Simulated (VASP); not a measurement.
# Sb (R-3m) in VASP: single point with PBE+D3(BJ)

Aim: the single point of Sb with PBE+D3(BJ).

Everything below comes from runs of VASP 6.6.1. Logs are shortened: lines on timing, memory, paths and dates and some standing lists are left out, and cuts for length are marked.

### Step 1. The cell of the first run

It takes space group R-3m (No. 166, trigonal). Conventional cell: a = 4.323 Å, b = 4.323 Å, c = 11.039 Å, α = 90.00°, β = 90.00°, γ = 120.00°. Sb (site symmetry 3m) has 6 Sb at 2.93 to 3.29 Å within 3.9 Å.

### Step 2. Single point, PBE+D3(BJ)

Input file POSCAR:

```
Sb
1.0
    2.1616083272      1.2480051496      3.6796745312
   -2.1616083272      1.2480051496      3.6796745312
    0.0000000000     -2.4960102992      3.6796745312
Sb
2
Direct
    0.2361487233      0.2361487233      0.2361487233
    0.7638512767      0.7638512767      0.7638512767
```

Input file INCAR.step1:

```
SYSTEM = Sb
  ALGO = Normal
  EDIFF = 1E-6
  ENCUT = 520
  GGA = PE
  ISIF = 2
  ISMEAR = 0
  IVDW = 12
  LASPH = .TRUE.
  LCHARG = .TRUE.
  LREAL = .FALSE.
  LWAVE = .FALSE.
  NBANDS = 12
  NELM = 80
  PREC = Accurate
  SIGMA = 0.1
```

Input file KPOINTS.step1:

```
k-points
0
G
  12 12 12
  0 0 0
```

Input file INCAR.step2:

```
SYSTEM = Sb
  ALGO = Normal
  EDIFF = 1E-6
  ENCUT = 520
  GGA = PE
  ICHARG = 11
  ISIF = 2
  ISMEAR = -5
  IVDW = 12
  LASPH = .TRUE.
  LCHARG = .FALSE.
  LORBIT = 11
  LREAL = .FALSE.
  LWAVE = .FALSE.
  NEDOS = 2001
  NELM = 80
  PREC = Accurate
  SIGMA = 0.1
```

Input file KPOINTS.step2:

```
k-points
0
G
  18 18 18
  0 0 0
```

Potentials or basis: VASP PAW PBE potentials, release 64 (Sb).

Launch:

```sh
$ cat potpaw_PBE.64/Sb/POTCAR > POTCAR
$ cp INCAR.step1 INCAR
$ cp KPOINTS.step1 KPOINTS
$ mpirun -np 1 vasp_std > vasp.out
$ cp INCAR.step2 INCAR
$ cp KPOINTS.step2 KPOINTS
$ mpirun -np 1 vasp_std > vasp.out
```

OUTCAR:

```text
SYSTEM = Sb
   EDIFF = 1E-6
   ENCUT = 520
   GGA = PE
   ICHARG = 11
   ISIF = 2
   ISMEAR = -5
   IVDW = 12
   LASPH = .TRUE.
   LORBIT = 11
   LREAL = .FALSE.
   NELM = 80
   PREC = Accurate
 IVDW          = 12

 ion  position               nearest neighbor table
   1  0.236  0.236  0.236-   2 2.93   2 2.93   2 2.93   2 3.29   2 3.29   2 3.29
   2  0.764  0.764  0.764-   1 2.93   1 2.93   1 2.93   1 3.29   1 3.29   1 3.29

  LATTYP: Found a trigonal (rhomboedric) cell.
 ALAT       =     4.4463549194
 COS(alpha) =     0.5273107206

  Lattice vectors:

 A1 = (   2.1616083272,   1.2480051496,   3.6796745312)
 A2 = (  -2.1616083272,   1.2480051496,   3.6796745312)
 A3 = (   0.0000000000,  -2.4960102992,   3.6796745312)

Analysis of symmetry for initial positions (statically):
=====================================================================
 Subroutine PRICEL returns:
 Original cell was already a primitive cell.

 Routine SETGRP: Setting up the symmetry group for a
 trigonal (rhombohedral) supercell.

 Subroutine GETGRP returns: Found 12 space group operations
 (whereof 12 operations were pure point group operations)
 out of a pool of 12 trial point group operations.

The static configuration has the point symmetry D_3d.

Analysis of symmetry for dynamics (positions and initial velocities):
=====================================================================
 Subroutine PRICEL returns:
 Original cell was already a primitive cell.

 Routine SETGRP: Setting up the symmetry group for a
 trigonal (rhombohedral) supercell.

 Subroutine GETGRP returns: Found 12 space group operations
 (whereof 12 operations were pure point group operations)
 out of a pool of 12 trial point group operations.

The dynamic configuration has the point symmetry D_3d.

 Subroutine INISYM returns: Found 12 space group operations
 (whereof 12 operations are pure point group operations),
 and found     1 'primitive' translations

----------------------------------------------------------------------------------------

                                     Primitive cell

  volume of cell :      59.5599

  direct lattice vectors                    reciprocal lattice vectors
     2.161608327  1.248005150  3.679674531     0.231309250  0.133546457  0.090587722
    -2.161608327  1.248005150  3.679674531    -0.231309250  0.133546457  0.090587722
     0.000000000 -2.496010299  3.679674531     0.000000000 -0.267092915  0.090587722

  length of vectors
[... 98 lines left out ...]
   EFERMI =   0.00;   METHOD = LEGACY
   ISMEAR =    -5;   SIGMA  =   0.10  broadening in eV -4-tet -1-fermi 0-gaus
   EFERMI_NEDOS =   21; number of points for ismear=-14 and -15
   IALGO  =     38    algorithm
   IMIX   =      4    mixing-type and parameters
     AMIX     =   0.40;   BMIX     =  1.00
     AMIX_MAG =   1.60;   BMIX_MAG =  1.00
  volume/ion in A,a.u.               =      29.78       200.97
  Fermi-wavevector in a.u.,A,eV,Ry     =   0.903144  1.706694 11.097842  0.815668
  Thomas-Fermi vector in A             =   2.026433
   LORBIT       =     11    0 simple, 1 ext, 2 COOP (PROOUT), +10 PAW based schemes
   GGA     = PE    functional components
   LHFCALC =     F    Hartree Fock is set to
   AEXX    =    0.0000 exact exchange contribution
   IVDW    =    12    specifies the selected vdW correction
   LEPSILON=     F    determine dielectric tensor
   LRPA    =     F    only Hartree local field effects (RPA)
 non-spin polarized calculation
 Fermi weights with tetrahedron method with Bloechl corrections
  energy-cutoff  :      520.00
  volume of cell :       59.56
 maximum number of plane-waves:      1619
 NGX is ok and might be reduce to    36

 number of electron      10.0000000 magnetization

 Free energy of the ion-electron system (eV)
  ---------------------------------------------------
  ext. energy  EPLUGINS =         0.00000000
  ---------------------------------------------------
  free energy    TOTEN  =        -8.24245189 eV

  energy without entropy =       -8.24245189  energy(sigma->0) =       -8.24245189

 E-fermi :   7.3940     XC(G=0):  -9.6023

 val. band max:        7.5037652031   @ k =   0.3333   0.1667   0.1667
 cond. band min:       7.2619849478   @ k =   0.5000   0.0000   0.0000
 fundamental gap:     -0.2417802553
 Fermi energy:         7.3940046486

 k-point     1 :       0.0000    0.0000    0.0000
  band No.  band energies     occupation
      1      -5.3240      2.00000
      2       2.7325      2.00000
      3       5.4507      2.00000
      4       5.5920      2.00000
      5       5.5920      2.00000
      6       9.7627      0.00000
      7      10.2480      0.00000
      8      10.2480      0.00000
      9      12.3675      0.00000
[... 265 lines left out ...]
 k-point    24 :      -0.2222    0.0556    0.0000
  band No.  band energies     occupation
      1      -4.6505      2.00000
      2       0.5190      2.00000
      3       5.0732      2.00000
      4       5.8878      2.00000
      5       6.5153      2.00000
      6       8.4094      0.00000
      7       8.4838      0.00000
      8       9.7359      0.00000
      9      12.1020      0.00000

 [... further k-points ...]

------------------------ aborting loop because EDIFF is reached ----------------------------------------

 Edisp (eV)   -0.95916

 E8    (eV) :    -0.4475

  FORCE on cell =-STRESS in cart. coord.  units (eV):
  Direction    XX          YY          ZZ          XY          YZ          ZX
  --------------------------------------------------------------------------------------
  -------------------------------------------------------------------------------------
  Total       0.03282     0.03282     0.02869     0.00000    -0.00000     0.00000
  in kB       0.88291     0.88291     0.77179     0.00000    -0.00000     0.00000
  external pressure =        0.85 kB  Pullay stress =        0.00 kB

 VOLUME and BASIS-vectors are now :
 -----------------------------------------------------------------------------
  energy-cutoff  :      520.00
  volume of cell :       59.56
      direct lattice vectors                 reciprocal lattice vectors
     2.161608327  1.248005150  3.679674531     0.231309250  0.133546457  0.090587722
    -2.161608327  1.248005150  3.679674531    -0.231309250  0.133546457  0.090587722
     0.000000000 -2.496010299  3.679674531     0.000000000 -0.267092915  0.090587722

 POSITION                                       TOTAL-FORCE (eV/Angst)
 -----------------------------------------------------------------------------------
      0.00000      0.00000      2.60685         0.000000     -0.000000      0.055667
      0.00000      0.00000      8.43217         0.000000      0.000000     -0.055667
 -----------------------------------------------------------------------------------
    total drift:                                0.000000      0.000000      0.000000

  FREE ENERGIE OF THE ION-ELECTRON SYSTEM (eV)
  ---------------------------------------------------
  free  energy   TOTEN  =        -9.2016151240 eV

  energy  without entropy=       -9.2016151240  energy(sigma->0) =       -9.20161512

 total charge

# of ion       s       p       d       tot
------------------------------------------
    1        1.213   1.148   0.037   2.398
    2        1.213   1.148   0.037   2.398
--------------------------------------------------
tot          2.426   2.296   0.073   4.796
```

OSZICAR.step1:

```text
N       E                     dE             d eps       ncg     rms          rms(c)
DAV:   1     0.350589627859E+02    0.35059E+02   -0.35225E+03  4536   0.652E+02
DAV:   2    -0.631616664183E+01   -0.41375E+02   -0.40039E+02  6024   0.109E+02
DAV:   3    -0.822854636774E+01   -0.19124E+01   -0.18929E+01  5568   0.254E+01
DAV:   4    -0.824498684724E+01   -0.16440E-01   -0.16439E-01  5196   0.284E+00
DAV:   5    -0.824518083714E+01   -0.19399E-03   -0.19399E-03  5596   0.341E-01    0.300E+00
DAV:   6    -0.824520393715E+01   -0.23100E-04   -0.21493E-03  5332   0.315E-01    0.181E+00
DAV:   7    -0.824548273443E+01   -0.27880E-03   -0.51840E-03  5240   0.481E-01    0.812E-02
DAV:   8    -0.824559901845E+01   -0.11628E-03   -0.15832E-04  5616   0.769E-02    0.238E-02
DAV:   9    -0.824562339705E+01   -0.24379E-04   -0.35268E-05  5264   0.361E-02    0.415E-03
DAV:  10    -0.824562425345E+01   -0.85640E-06   -0.33994E-06  5408   0.100E-02
   1 F= -.92047875E+01 E0= -.92044594E+01  d E =-.656075E-03
```

Wall time 3.6 min (1 thread of Intel Xeon Platinum 8375C at 2.90GHz (Ice Lake), shared host); peak memory 0.44 GiB.

What came out:

* Valence electrons inside the program's atomic spheres: Sb 2.40
* Dispersion energy per atom: -0.480 eV

Levels at points of the mesh, in eV from the Fermi level:
| k point | band 1 | band 2 | band 3 | band 4 | band 5 | band 6 | band 7 | band 8 | band 9 |
| --- | --- | --- | --- | --- | --- | --- | --- | --- | --- |
| (0.00, 0.00, 0.00) | -12.72 | -4.66 | -1.94 | -1.80 | -1.80 | 2.37 | 2.85 | 2.85 | 4.97 |
| (0.50, 0.00, 0.00) | -10.30 | -9.69 | -1.73 | -1.56 | -0.29 | -0.13 | 0.26 | 0.31 | 7.91 |
| (0.50, 0.50, 0.00) | -10.30 | -7.86 | -5.55 | -3.75 | -3.71 | 1.65 | 5.10 | 5.50 | 7.16 |
| (0.50, 0.50, 0.50) | -10.96 | -9.12 | -1.24 | -1.24 | -0.42 | -0.03 | -0.03 | 0.98 | 7.36 |

Caveat: spin-orbit coupling is left out, which moves the levels of the heavy elements.
